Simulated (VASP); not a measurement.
Input of a VASP 6.6.1 run:

Contents of INCAR:

```
SYSTEM = HfS2
PREC = Accurate
ENCUT = 400
EDIFF = 1E-6
ISMEAR = 0
SIGMA = 0.04
LREAL = .False.
LASPH = .True.
NELM = 120
ALGO = Normal
ISIF = 2
LWAVE = .False.
LCHARG = .False.
LDIPOL = .True.
IDIPOL = 3
DIPOL = 0.5 0.5 0.656
GGA = RE
IVDW = 12
NBANDS = 18
GGA_COMPAT = .False.
NELMDL = -8
```

KPOINTS

```
regular mesh
0
Gamma
  12 12 1
  0 0 0
```

POSCAR

```
HfS2
1.0
    3.6095193855      0.0000000000      0.0000000000
   -1.8047596928      3.1259354833      0.0000000000
    0.0000000000      0.0000000000     25.4795301780
S Hf
2 1
Direct
    0.6666666667      0.3333333333      0.5974471236
    1.0000000000      0.0000000000      0.7133952751
    0.3333333333      0.6666666667      0.6567728741
```

Potentials or basis: VASP PAW PBE potentials, release 64 (S, Hf_pv).

Run with:

```sh
$ cat potpaw_PBE.64/S/POTCAR potpaw_PBE.64/Hf_pv/POTCAR > POTCAR
$ mpirun -np 1 vasp_std > vasp.out
```

(1) Estimate the band gap on the k mesh.

(2) What does it give for the dispersion energy per atom?

Results:

(1) 1.18 eV (least direct gap 2.10 eV).

(2) -0.448 eV.

Caveat: spin-orbit coupling is left out, which moves the levels of the heavy elements.

Run time: the revPBE+D3(BJ) single point behind this (3 atoms in its input) took 86 s (wall time) on one MPI rank of Intel Xeon 8481C. The host was shared, so the time is rough.
